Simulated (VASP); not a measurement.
# Si3B4 (C2/m) in VASP: a series of runs

Runs on Si3B4. Level: PBE. Tasks: relaxation of cell and atoms, single point.

Program: VASP 6.6.1. These are calculated values, not measurements. Logs are shortened: lines on timing, memory, paths and dates and some standing lists are left out, and cuts for length are marked.

### Step 1. The cell of the first run

Symmetry: C2/m, No. 12, monoclinic system. Conventional cell: a = 8.550 Å, b = 3.175 Å, c = 5.620 Å, α = 90.00°, β = 102.68°, γ = 90.00°. Si (site symmetry m) has 6 B at 1.96 to 2.58 Å and 2 Si at 2.46 Å within 2.6 Å. Si (site symmetry 2/m) has 8 B at 2.16 to 2.53 Å within 2.9 Å. B (site symmetry m) has 1 B at 1.79 Å and 4 Si at 2.05 to 2.25 Å within 2.4 Å. B (site symmetry m) has 2 B at 1.71 Å and 2 Si at 1.96 to 2.34 Å within 2.4 Å.

The cell was generated, and may not be a known phase.

### Step 2. Relaxation of cell and atoms, PBE

The input, INCAR:

```
PREC = Accurate
ENCUT = 600
EDIFF = 1E-6
ISMEAR = 0
SIGMA = 0.1
LREAL = False
LASPH = True
NELM = 100
ALGO = Normal
ISIF = 3
LWAVE = False
LCHARG = False
GGA = PE
IBRION = 2
NSW = 100
EDIFFG = -0.01
```

The input, KPOINTS:

```
regular mesh
0
Gamma
  10 10 6
```

The input, POSCAR:

```
Si3B4
1.0
    4.2750382751     -1.5875786038      0.0000000000
    4.2750382751      1.5875786038      0.0000000000
   -1.2336401029      0.0000000000      5.4825407640
Si B
3 4
Direct
    0.8281678081      0.8281678081      0.9062588373
    0.1718321919      0.1718321919      0.0937411627
    0.5000000000      0.5000000000      0.5000000000
    0.5637561917      0.5637561917      0.8934079598
    0.4362438083      0.4362438083      0.1065920402
    0.2210649558      0.2210649558      0.4520903396
    0.7789350442      0.7789350442      0.5479096604
```

Potentials or basis: VASP PAW PBE potentials, release 64 (Si, B).

Launch:

```
cat potpaw_PBE.64/Si/POTCAR potpaw_PBE.64/B/POTCAR > POTCAR
mpirun -np 1 vasp_std > vasp.out
```

OUTCAR:

```text
PREC = Accurate
   ENCUT = 600
   EDIFF = 1E-6
   ISMEAR = 0
   LREAL = False
   LASPH = True
   NELM = 100
   ISIF = 3
   GGA = PE
   IBRION = 2
   NSW = 100
   EDIFFG = -0.01

 ion  position               nearest neighbor table
   1  0.828  0.828  0.906-   7 1.96   5 2.05   5 2.05   4 2.25   2 2.46   2 2.46   4 2.58   4 2.58
                             2 2.90
   2  0.172  0.172  0.094-   6 1.96   4 2.05   4 2.05   5 2.25   1 2.46   1 2.46   5 2.58   5 2.58
                             1 2.90
   3  0.500  0.500  0.500-   4 2.16   5 2.16   6 2.34   7 2.34   6 2.53   6 2.53   7 2.53   7 2.53

   4  0.564  0.564  0.893-   5 1.79   2 2.05   2 2.05   3 2.16   1 2.25   1 2.58   1 2.58
   5  0.436  0.436  0.107-   4 1.79   1 2.05   1 2.05   3 2.16   2 2.25   2 2.58   2 2.58
   6  0.221  0.221  0.452-   7 1.71   7 1.71   2 1.96   3 2.34   3 2.53   3 2.53
   7  0.779  0.779  0.548-   6 1.71   6 1.71   1 1.96   3 2.34   3 2.53   3 2.53

  LATTYP: Found a base centered monoclinic cell.
 ALAT       =     8.5500765502
 B/A-ratio  =     0.3713600912
 C/A-ratio  =     0.6572595312
 COS(beta)  =    -0.2195237855

  Lattice vectors:

 A1 = (   4.2750382751,  -1.5875786038,   0.0000000000)
 A2 = (   4.2750382751,   1.5875786038,   0.0000000000)
 A3 = (  -1.2336401029,   0.0000000000,   5.4825407640)

Analysis of symmetry for initial positions (statically):
=====================================================================
 Subroutine PRICEL returns:
 Original cell was already a primitive cell.

 Routine SETGRP: Setting up the symmetry group for a
 base centered monoclinic supercell.

 Subroutine GETGRP returns: Found  4 space group operations
 (whereof  4 operations were pure point group operations)
 out of a pool of  4 trial point group operations.

The static configuration has the point symmetry C_2h.

Analysis of symmetry for dynamics (positions and initial velocities):
=====================================================================
 Subroutine PRICEL returns:
 Original cell was already a primitive cell.

 Routine SETGRP: Setting up the symmetry group for a
 base centered monoclinic supercell.

 Subroutine GETGRP returns: Found  4 space group operations
 (whereof  4 operations were pure point group operations)
 out of a pool of  4 trial point group operations.

The dynamic configuration has the point symmetry C_2h.

 Subroutine INISYM returns: Found  4 space group operations
 (whereof  4 operations are pure point group operations),
 and found     1 'primitive' translations

----------------------------------------------------------------------------------------

                                     Primitive cell

  volume of cell :      74.4196

  direct lattice vectors                    reciprocal lattice vectors
     4.275038275 -1.587578604  0.000000000     0.116958017 -0.314945036  0.026317014
     4.275038275  1.587578604  0.000000000     0.116958017  0.314945036  0.026317014
    -1.233640103  0.000000000  5.482540764     0.000000000  0.000000000  0.182397185

  length of vectors
     4.560302411  4.560302411  5.619619305     0.336989820  0.336989820  0.182397185

  position of ions in fractional coordinates (direct lattice)
     0.828167808  0.828167808  0.906258837
     0.171832192  0.171832192  0.093741163
     0.500000000  0.500000000  0.500000000
     0.563756192  0.563756192  0.893407960
     0.436243808  0.436243808  0.106592040
     0.221064956  0.221064956  0.452090340
     0.778935044  0.778935044  0.547909660

  ion indices of the primitive-cell ions
   primitive index   ion index
                 1           1
                 2           2
                 3           3
                 4           4
                 5           5
                 6           6
                 7           7

----------------------------------------------------------------------------------------

 KPOINTS: regular mesh

Automatic generation of k-mesh.
 Grid dimensions read from file:
 generate k-points for:   10   10    6

 Generating k-lattice:

  Cartesian coordinates                     Fractional coordinates (reciprocal lattice)
     0.011695802 -0.031494504  0.002631701     0.100000000  0.000000000  0.000000000
     0.011695802  0.031494504  0.002631701     0.000000000  0.100000000  0.000000000
     0.000000000  0.000000000  0.030399531     0.000000000  0.000000000  0.166666667

  Length of vectors
     0.033698982  0.033698982  0.030399531

  Shift w.r.t. Gamma in fractional coordinates (k-lattice)
     0.000000000  0.000000000  0.000000000

 Subroutine IBZKPT returns following result:
 ===========================================

 Found    172 irreducible k-points:

 Following reciprocal coordinates:
            Coordinates               Weight
  0.000000  0.000000  0.000000      1.000000
  0.100000 -0.000000 -0.000000      4.000000
  0.200000 -0.000000 -0.000000      4.000000
  0.300000 -0.000000 -0.000000      4.000000
  0.400000 -0.000000 -0.000000      4.000000
  0.500000 -0.000000 -0.000000      2.000000
[... 16 lines left out ...]
  0.300000  0.300000 -0.000000      2.000000
  0.400000  0.300000  0.000000      4.000000
 [... further k-points ...]
   k-points           NKPTS =    172   k-points in BZ     NKDIM =    172   number of bands    NBANDS=     16
   number of dos      NEDOS =    301   number of ions     NIONS =      7
   total plane-waves  NPLWV =  62208
   dimension x,y,z NGX =    36 NGY =   36 NGZ =   48
   dimension x,y,z NGXF=    72 NGYF=   72 NGZF=   96
   ions per type =               3   4
   NGX,Y,Z   is equivalent  to a cutoff of  13.12, 13.12, 14.20 a.u.
   NGXF,Y,Z  is equivalent  to a cutoff of  26.25, 26.25, 28.40 a.u.
 SYSTEM =  unknown system
   PREC   = accura    normal or accurate (medium, high low for compatibility)
   ISTART =      0    job   : 0-new  1-cont  2-samecut
   ICHARG =      2    charge: 1-file 2-atom 10-const
   ISPIN  =      1    spin polarized calculation?
   LNONCOLLINEAR =      F non collinear calculations
   LSORBIT =      F    spin-orbit coupling
   LASPH  =      T    aspherical Exc in radial PAW
   ENCUT  =  600.0 eV  44.10 Ry    6.64 a.u.   9.11  9.11 11.22*2*pi/ulx,y,z
   NELM   =    100;   NELMIN=  2; NELMDL= -5     # of ELM steps
   EDIFF  = 0.1E-05   stopping-criterion for ELM
   LREAL  =      F    real-space projection
   EDIFFG = -.1E-01   stopping-criterion for IOM
   NSW    =    100    number of steps for IOM
   IBRION =      2    ionic relax: 0-MD 1-quasi-New 2-CG
   NFREE  =      1    steps in history (QN), initial steepest desc. (CG)
   ISIF   =      3    stress and relaxation
   ISYM   =      2    0-nonsym 1-usesym 2-fastsym
   POTIM  = 0.5000    time-step for ionic-motion
   TEBEG  =    0.0;   TEEND  =   0.0 temperature during run
   PSTRESS=    0.0 pullay stress
   NELECT =      24.0000    total number of electrons
   NUPDOWN=      -1.0000    fix difference up-down
   EMIN   =  10.00;   EMAX   =-10.00  energy-range for DOS
   EFERMI =   0.00;   METHOD = LEGACY
   ISMEAR =     0;   SIGMA  =   0.10  broadening in eV -4-tet -1-fermi 0-gaus
   EFERMI_NEDOS =   21; number of points for ismear=-14 and -15
   IALGO  =     38    algorithm
   IMIX   =      4    mixing-type and parameters
     AMIX     =   0.40;   BMIX     =  1.00
     AMIX_MAG =   1.60;   BMIX_MAG =  1.00
  volume/ion in A,a.u.               =      10.63        71.74
  Fermi-wavevector in a.u.,A,eV,Ry     =   1.122663  2.121526 17.148415  1.260373
  Thomas-Fermi vector in A             =   2.259325
   LORBIT       =      0    0 simple, 1 ext, 2 COOP (PROOUT), +10 PAW based schemes
   GGA     = PE    functional components
   LHFCALC =     F    Hartree Fock is set to
   AEXX    =    0.0000 exact exchange contribution
   IVDW    =     0    specifies the selected vdW correction
   LEPSILON=     F    determine dielectric tensor
   LRPA    =     F    only Hartree local field effects (RPA)
 conjugate gradient relaxation of ions
 non-spin polarized calculation
 Gauss-broadening in eV      SIGMA  =   0.10
  energy-cutoff  :      600.00
  volume of cell :       74.42
 maximum number of plane-waves:      2516
   NGX = 19   NGY = 19   NGZ = 23

--------------------------------------- Ionic step        1  -------------------------------------------

 number of electron      23.9999999 magnetization

 Free energy of the ion-electron system (eV)
  ---------------------------------------------------
  ext. energy  EPLUGINS =         0.00000000
  ---------------------------------------------------
  free energy    TOTEN  =       -40.14042523 eV

  energy without entropy =      -40.13349710  energy(sigma->0) =      -40.13696117

------------------------ aborting loop because EDIFF is reached ----------------------------------------

  FORCE on cell =-STRESS in cart. coord.  units (eV):
  Direction    XX          YY          ZZ          XY          YZ          ZX
  --------------------------------------------------------------------------------------
  -------------------------------------------------------------------------------------
  Total        0.0708329      0.4088736     -0.3766834      0.0000000      0.0000000      0.1315136
  in kB        1.5249607      8.8026320     -8.1096096      0.0000000      0.0000000      2.8313544
  external PRESSURE =       0.7393277 kB  Pullay stress =       0.0000000 kB
[... 104 lines left out ...]
  FREE ENERGIE OF THE ION-ELECTRON SYSTEM (eV)
  ---------------------------------------------------
  free  energy   TOTEN  =       -40.1510663781 eV

  energy  without entropy=      -40.1445793507  energy(sigma->0) =      -40.14782286

[... ionic steps 4 to 9 ...]

--------------------------------------- Ionic step       10  -------------------------------------------

 number of electron      24.0000000 magnetization

------------------------ aborting loop because EDIFF is reached ----------------------------------------
[... 77 lines left out ...]
--------------------------------------- Ionic step       12  -------------------------------------------

 number of electron      24.0000000 magnetization

 Free energy of the ion-electron system (eV)
  ---------------------------------------------------
  ext. energy  EPLUGINS =         0.00000000
  ---------------------------------------------------
  free energy    TOTEN  =       -40.15371995 eV

  energy without entropy =      -40.14747996  energy(sigma->0) =      -40.15059995

 E-fermi :   7.8410     XC(G=0): -11.1680

 val. band max:        7.8385260160   @ k =   0.4000   0.3000   0.0000
 cond. band min:       7.8420696978   @ k =  -0.3000  -0.3000   0.1667
 fundamental gap:      0.0035436818
 Fermi energy:         7.8410191315

 k-point     1 :       0.0000    0.0000    0.0000
  band No.  band energies     occupation
      1      -6.7494      2.00000
      2      -2.9901      2.00000
      3      -0.9647      2.00000
      4       0.5911      2.00000
      5       0.6104      2.00000
      6       2.6317      2.00000
[... 433 lines left out ...]
      3      -2.2786      2.00000
      4      -0.5833      2.00000
      5       0.4288      2.00000
      6       2.8861      2.00000
[... 8 lines left out ...]
     15      11.1370      0.00000
     16      12.2542      0.00000

 [... further k-points ...]

------------------------ aborting loop because EDIFF is reached ----------------------------------------

  FORCE on cell =-STRESS in cart. coord.  units (eV):
  Direction    XX          YY          ZZ          XY          YZ          ZX
  --------------------------------------------------------------------------------------
  -------------------------------------------------------------------------------------
  Total       -0.0117744     -0.0028571      0.0076452      0.0000000      0.0000000     -0.0062170
  in kB       -0.2516218     -0.0610570      0.1633796      0.0000000      0.0000000     -0.1328580
  external PRESSURE =      -0.0497664 kB  Pullay stress =       0.0000000 kB
[... 22 lines left out ...]
  FREE ENERGIE OF THE ION-ELECTRON SYSTEM (eV)
  ---------------------------------------------------
  free  energy   TOTEN  =       -40.1537199455 eV

  energy  without entropy=      -40.1474799581  energy(sigma->0) =      -40.15059995

 reached required accuracy - stopping structural energy minimisation
```

Wall time 15 min (1 thread of Intel Xeon Platinum 8488C (Sapphire Rapids), shared host); peak memory 0.39 GiB.

Results:

- Free energy: -40.1537 eV
- Relaxed volume: 10.71 Å³/atom
- Relaxed cell: a = 4.590 Å, b = 4.590 Å, c = 5.585 Å, α = 101.99°, β = 101.99°, γ = 40.81°
- Space group after relaxing (to 0.1 Å): C2/m (No. 12)
- Energy gained by relaxing: 1.9 meV/atom
- Ionic steps: 12
- Pressure after relaxing: 0.0 GPa
- Largest force after relaxing: 0.004 eV/Å
- Band gap on the k mesh: zero (bands 12 and 13 overlap by 3.79 eV)

Forces in eV/Å, atoms in the order of the input:
```
Si   0.001  0.000  0.000
Si  -0.001  0.000  0.000
Si   0.000  0.000  0.000
B    0.001  0.000  0.000
B   -0.001  0.000  0.000
B    0.001  0.000 -0.004
B   -0.001  0.000  0.004
```

Step by step:
```tsv
step	energy change (eV)	largest force (eV/Å)	pressure (GPa)	volume (Å³)
1	0.0000	0.2574	0.07	74.42
2	-0.0091	0.0719	0.30	74.47
3	-0.0106	0.0595	0.44	74.50
4	-0.0120	0.0893	-0.13	74.86
5	-0.0120	0.0818	-0.06	74.81
6	-0.0128	0.0463	-0.12	74.91
7	-0.0130	0.0406	-0.16	74.98
8	-0.0132	0.0101	0.18	74.89
9	-0.0132	0.0113	0.09	74.91
10	-0.0133	0.0104	-0.01	74.97
11	-0.0133	0.0102	-0.01	74.97
12	-0.0133	0.0040	0.00	74.97
```

Final structure:
```
Si B
1.0
     4.30181   -1.60005    0.00117
     4.30181    1.60005    0.00117
    -1.23981    0.00000    5.44576
Si B
3 4
Cartesian
  5.9976 0.0000 4.9623
  1.3662 0.0000 0.4858
  3.6819 0.0000 2.7240
  3.7560 0.0000 4.8731
  3.6078 0.0000 0.5750
  1.3564 0.0000 2.4538
  6.0075 0.0000 2.9943
```

(Continued in part 2 of 2.)

The gap in the log of VASP goes by the Fermi energy; the results here count the filled bands.